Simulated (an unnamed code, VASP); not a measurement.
# One calculation of Zn7CdTe8, two programs

```
Zn Cd Te
1.0
    -6.12099    6.12099    0.00000
    -6.12099    0.00000    6.12099
     0.00000    6.12099    6.12099
Zn Cd Te
7 1 8
Direct
  0.00000 0.00000 0.00000
  0.50088 0.99912 0.99912
  0.99912 0.50088 0.99912
  0.99912 0.99912 0.50088
  0.50088 0.50088 0.99912
  0.50088 0.99912 0.50088
  0.99912 0.50088 0.50088
  0.50000 0.50000 0.50000
  0.87500 0.87500 0.37501
  0.37008 0.88975 0.37008
  0.88975 0.37008 0.37008
  0.87500 0.87500 0.87500
  0.37008 0.37008 0.37008
  0.37501 0.87500 0.87500
  0.87500 0.37501 0.87500
  0.37008 0.37008 0.88975
```

Alike in both runs: functional PBEsol; k mesh 4 × 4 × 4; occupations gaussian, width 0.02 eV; no spin polarisation.

The unnamed code relaxed the structure, and its values are those at the end. VASP's run is a single point on that final structure, the one shown.

|  | VASP | unnamed code |
| --- | --- | --- |
| version | VASP 6.6.1 | unnamed code |
| potentials or method | VASP PAW PBE potentials, release 64 (Zn, Cd, Te) | scalar-relativistic, plane waves, PAW |
| plane-wave cutoff (eV) | 500 | 420 |
| valence electrons in the cell | 144 | 232 |

The unnamed code gave:

| Property | Result |
| --- | --- |
| gap on the k mesh at the Fermi level (eV) | 1.08 |
| least direct gap on the mesh (eV) | 1.08 |
| pressure (GPa) | 0.0 |

Task: Which values does VASP return?

Result: gap on the k mesh at the Fermi level (eV): 1.08; least direct gap on the mesh (eV): 1.08; pressure (GPa): 0.1.

VASP's potentials were made for PBE, not for PBEsol. VASP's potentials hold 144 valence electrons a cell and the unnamed code's 232, so a difference there can come from the potentials and not from the codes.

Neither program's run includes spin-orbit coupling.

Run times:

|  | unnamed code | VASP |
| --- | --- | --- |
| wall time | 30 s | not given |
| run on | 4 threads | 1 core |
| processor | Intel Xeon Platinum 8259CL (Skylake/Cascade Lake) | virtual AMD Turin |
| launch command | `dft run input.yaml --threads 4 --pin off --max-ram 10240MiB --backend cpu --events-out ev --progress --plain --runs-dir out` | `mpirun -np 1 vasp_std > vasp.out` |

Each time is that of a single run on a shared host, so it is rough. The unnamed code's time covers its whole relaxation, of 2 steps. The unnamed code was a development build. These times show the scale of the cost.
